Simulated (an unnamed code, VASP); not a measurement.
# As3I in VASP and in the unnamed code

```
As I
1.0
     4.66201    0.00000    0.00000
     0.00000    4.66201    0.00000
     0.00000    0.00000    4.61409
As I
3 1
Direct
  0.00000 0.50000 0.50000
  0.50000 0.00000 0.50000
  0.50000 0.50000 0.00000
  0.00000 0.00000 0.00000
```

Alike in both runs: task relaxation of cell and atoms; functional PBE; k mesh 4 × 4 × 4; occupations gaussian, width 0.1 eV; no spin polarisation.

```csv
,VASP,unnamed code
version,VASP 6.6.1,unnamed code
potentials or method,"VASP PAW PBE potentials, release 64 (As, I)","scalar-relativistic, plane waves, PAW"
plane-wave cutoff (eV),600,420
valence electrons in the cell,22,62
```

|  | VASP | unnamed code | unnamed code less VASP |
| --- | --- | --- | --- |
| gap on the k mesh at the Fermi level, each at its own relaxed structure (eV) | none | none | - |
| relaxed volume (Å³/atom) | 22.25 | 22.31 | +0.054 |
| relaxed length of the cell vector where the two differ most in proportion (Å) | 4.902 | 4.911 | +0.0090 |

A gap of «none» marks a metal or a gap that the smearing closes. VASP's potentials hold 22 valence electrons a cell and the unnamed code's 62, so a difference there can come from the potentials and not from the codes.

Neither program's run includes spin-orbit coupling.

Cost of the runs:

|  | VASP | unnamed code |
| --- | --- | --- |
| wall time | not given | 43 s |
| run on | 1 core | 1 thread |
| processor | Intel Xeon Platinum 8488C (Sapphire Rapids) | Arm Neoverse V1 |
| launch command | `mpirun -np 1 vasp_std > vasp.out` | `dft run input.yaml --threads 1 --pin off --max-ram 2560MiB --backend cpu --events-out ev --progress --plain --runs-dir out` |

Each run was timed once on a host shared with other jobs, which can slow it. The unnamed code's time covers its whole relaxation, of 10 steps. The unnamed code was a development build.
